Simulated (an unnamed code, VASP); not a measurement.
# BaTiO3 in VASP and in the unnamed code

File INCAR:

```
SYSTEM = BaTiO3
ALGO     = Normal         ! electronic algorithm
EDIFF    = 1E-6           ! SCF threshold, eV
ENCUT    = 520            ! plane-wave cutoff, eV
GGA      = PE             ! functional
ISIF     = 2              ! what is computed and relaxed
ISMEAR   = 0              ! smearing method
LASPH    = .TRUE.         ! aspherical terms in the spheres
LCHARG   = .FALSE.        ! write CHGCAR
LDAU     = .TRUE.         ! DFT+U
LDAUJ    = 0 0 0        
LDAUL    = -1 2 -1        ! shell
LDAUPRINT= 1            
LDAUTYPE = 2            
LDAUU    = 0 4 0          ! U, eV
LMAXMIX  = 4              ! l up to which the mixer works
LREAL    = .FALSE.        ! projectors in reciprocal space
LWAVE    = .FALSE.        ! write WAVECAR
NBANDS   = 28             ! bands
NELM     = 150            ! most SCF steps
PREC     = Accurate       ! precision mode
SIGMA    = 0.05           ! smearing width, eV
```

Contents of KPOINTS:

```
k-points
0
G
  8 8 8
  0 0 0
```

Contents of POSCAR:

```
BaTiO3
1.0
    4.0288515454      0.0000000000      0.0000000000
    0.0000000000      4.0288515454      0.0000000000
    0.0000000000      0.0000000000      4.0288515454
Ba Ti O
1 1 3
Direct
    0.5003431908      0.5000000000      0.5000000000
    0.0127016912      0.0000000000      0.0000000000
    0.4793489537      0.0000000000      0.0000000000
   -0.0101482944      0.5000000000      0.0000000000
   -0.0101482944      0.0000000000      0.5000000000
```

Input for the unnamed code:

```yaml
crystal:
  lattice:
    - [4.0288515454, 0.0, 0.0]
    - [0.0, 4.0288515454, 0.0]
    - [0.0, 0.0, 4.0288515454]
  atoms:
    - { symbol: Ba, position: [0.5003431908, 0.5, 0.5] }
    - { symbol: Ti, position: [0.0127016912, 0.0, 0.0] }
    - { symbol: O, position: [0.4793489537, 0.0, 0.0] }
    - { symbol: O, position: [-0.0101482944, 0.5, 0.0] }
    - { symbol: O, position: [-0.0101482944, 0.0, 0.5] }
basis:
  ecutwfc: 520.0
kpoints:
  mp_grid: { grid: [8, 8, 8] }
hamiltonian:
  xc: pbe
  pseudopotentials: { kind: paw, paw: { folder: soft_1 } }
  hubbard: { sites: [{ species: Ti, l: d, u_eff: 4.0 }] }
scf:
  occupations: { method: gaussian, width: 0.05 }
output:
  forces: true
  stress: true
  eigenvalues: true
```

Change from the starting cell: mode 1 frozen in at -0.083 Å, equal normal strain along x, y and z +0.0000.

Alike in both runs: task single point; functional PBE; k mesh 8 × 8 × 8; occupations gaussian, width 0.05 eV; no spin polarisation; Hubbard terms Ti d U = 4.0 eV.

|  | VASP | unnamed code |
| --- | --- | --- |
| version | VASP 6.6.1 | unnamed code |
| potentials or method | VASP PAW PBE potentials, release 64 (Ba_sv, Ti_sv, O) | scalar-relativistic, plane waves, PAW |
| plane-wave cutoff (eV) | 520 | 520 |
| valence electrons in the cell | 40 | 40 |

VASP gave:

* gap on the k mesh at the Fermi level (eV): 2.22
* least direct gap on the mesh (eV): 2.54
* pressure (GPa): 4.7
* traceless stress, the component that is largest in VASP (GPa): 1.85
* rms of the force components (eV/Å): 0.189

Question: Which values does the unnamed code return?

Answer: gap on the k mesh at the Fermi level (eV): 2.27; least direct gap on the mesh (eV): 2.56; pressure (GPa): 1.1; traceless stress, the component that is largest in VASP (GPa): 1.46; rms of the force components (eV/Å): 0.035.

The programs project onto different local orbitals, so the same U acts differently, and such runs can settle in different states. Atom by atom the forces differ by 0.162 eV/Å (rms over components).

Spin-orbit coupling is off throughout.

Time and hardware:

|  | VASP | unnamed code |
| --- | --- | --- |
| wall time | not given | 21 s |
| run on | 1 core | 2 threads |
| processor | AMD EPYC 7R13 (Zen 3) | Arm Neoverse N1 |
| launch command | `mpirun -np 1 vasp_std > vasp.out` | `dft run input.yaml --threads 2 --pin off --max-ram 4096MiB --backend cpu --events-out ev --progress --plain --runs-dir out` |

Each time is that of a single run on a host shared with other jobs, which can slow it. A time includes anything else that the run computed. The unnamed code was a development build.
